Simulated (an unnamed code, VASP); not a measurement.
**One calculation of GaCuSe2, two programs**

```xyz
8
Lattice="-2.7820 2.7820 5.5430 2.7820 -2.7820 5.5430 2.7820 2.7820 -5.5430" Properties=species:S:1:pos:R:3 pbc="T T T"
Ga    0.0000    0.0000    5.5430
Ga    2.7820    0.0000    2.7715
Cu    0.0000    0.0000    0.0000
Cu    0.0000    2.7820    2.7715
Se    1.3459    1.3910    1.3858
Se   -1.3910    1.4360    4.1573
Se    1.4360    1.3910    6.9288
Se    4.1730    1.3459   -1.3858
```

Alike in both runs: functional PBEsol; k mesh 6 × 6 × 6; occupations gaussian, width 0.1 eV; no spin polarisation.

The unnamed code relaxed the structure, and its values are those at the end. VASP's run is a single point on that final structure, the one shown.

|  | VASP | unnamed code |
| --- | --- | --- |
| version | VASP 6.6.1 | unnamed code |
| potentials or method | VASP PAW PBE potentials, release 64 (Ga_d, Cu, Se) | scalar-relativistic, plane waves, PAW |
| plane-wave cutoff (eV) | 520 | 420 |
| valence electrons in the cell | 72 | 128 |

The unnamed code gave:

```
gap on the k mesh at the Fermi level (eV) : 0.13
least direct gap on the mesh (eV)         : 0.13
pressure (GPa)                            : 0.1
rms of the force components (eV/Å)        : 0.003
```

Problem. What did VASP give for the same quantities?

Solution. gap on the k mesh at the Fermi level (eV): 0.15; least direct gap on the mesh (eV): 0.15; pressure (GPa): 0.3; rms of the force components (eV/Å): 0.007.

VASP's potentials were made for PBE, not for PBEsol. The functional is the same, so the differences come from potentials, cutoffs and numerics. VASP's potentials hold 72 valence electrons a cell and the unnamed code's 128, so a difference there can come from the potentials and not from the codes.

Time and hardware:

- unnamed code: 52 s of wall time on 4 threads of an Intel Xeon at 2.7 GHz, started by `dft run input.yaml --threads 4 --pin off --max-ram 10240MiB --backend cpu --events-out ev --progress --plain --runs-dir out`.

Each run was timed once on a shared host, so it is rough. The unnamed code's time covers its whole relaxation, of 4 steps. The unnamed code was a development build. These times show the scale of the cost.
